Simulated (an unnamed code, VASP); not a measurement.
# ScPd3: VASP beside the unnamed code

Contents of INCAR:

```
PREC = Accurate
ENCUT = 470
EDIFF = 1E-8
ISMEAR = -1
SIGMA = 0.05
LREAL = False
LASPH = True
NELM = 120
ALGO = Normal
ISIF = 2
LWAVE = False
LCHARG = False
LEFG = True
NBANDS = 40
GGA_COMPAT = False
```

KPOINTS

```
regular mesh
0
Gamma
  9 9 9
```

The input POSCAR:

```
ScPd3
1.0
    3.9024969916      0.0000000000      0.0000000000
    0.0000000000      3.9024969916      0.0000000000
    0.0000000000      0.0000000000      3.9024969916
Sc Pd
1 3
Direct
    0.0000000000      0.0000000000      0.0000000000
    0.0000000000      0.5000000000      0.5000000000
    0.5000000000      0.0000000000      0.5000000000
    0.5000000000      0.5000000000      0.0000000000
```

Input for the unnamed code:

```yaml
crystal:
  lattice:
    - [3.9024969916, 0.0, 0.0]
    - [0.0, 3.9024969916, 0.0]
    - [0.0, 0.0, 3.9024969916]
  atoms:
    - { symbol: Sc, position: [0.0, 0.0, 0.0] }
    - { symbol: Pd, position: [0.0, 0.5, 0.5] }
    - { symbol: Pd, position: [0.5, 0.0, 0.5] }
    - { symbol: Pd, position: [0.5, 0.5, 0.0] }
kpoints:
  mp_grid: { grid: [9, 9, 9] }
scf:
  occupations: { method: fermi_dirac, width: 0.05 }
hamiltonian:
  xc: lda
  pseudopotentials: { kind: paw }
output:
  forces: true
  stress: true
  eigenvalues: true
  efg: { contact_densities: true }
  populations: true
```

Alike in both runs: task electric field gradients; functional LDA; k mesh 9 × 9 × 9; occupations fermi-dirac, width 0.05 eV; no spin polarisation.

|  | VASP | unnamed code |
| --- | --- | --- |
| version | VASP 6.6.1 | unnamed code |
| potentials or method | VASP PAW LDA potentials, release 64 (Sc_sv, Pd_sv_GW) | PAW with the unnamed code's default frozen-core files, scalar-relativistic |
| plane-wave cutoff (eV) | 470 | 420 |
| valence electrons in the cell | 65 | 65 |

VASP gave:

| Item | Value |
| --- | --- |
| size of Vzz on the site where it differs most (V/Å²) | 71.9 |

Problem. Which values does the unnamed code return?

Solution. Size of Vzz on the site where it differs most (V/Å²): 73.8.

LDA's correlation is that of Perdew and Zunger in VASP and of Perdew and Wang (1992) in the unnamed code.

Cost of the runs:

- unnamed code: 5.4 s of wall time on 1 thread of an Arm Neoverse V2, started by `dft run input.yaml --threads 1 --pin off --max-ram 3072MiB --backend cpu --events-out ev --progress --plain --runs-dir out`.

Each run was timed once on a host shared with other jobs, which can slow it. A time includes anything else that the run computed. The unnamed code was a development build.
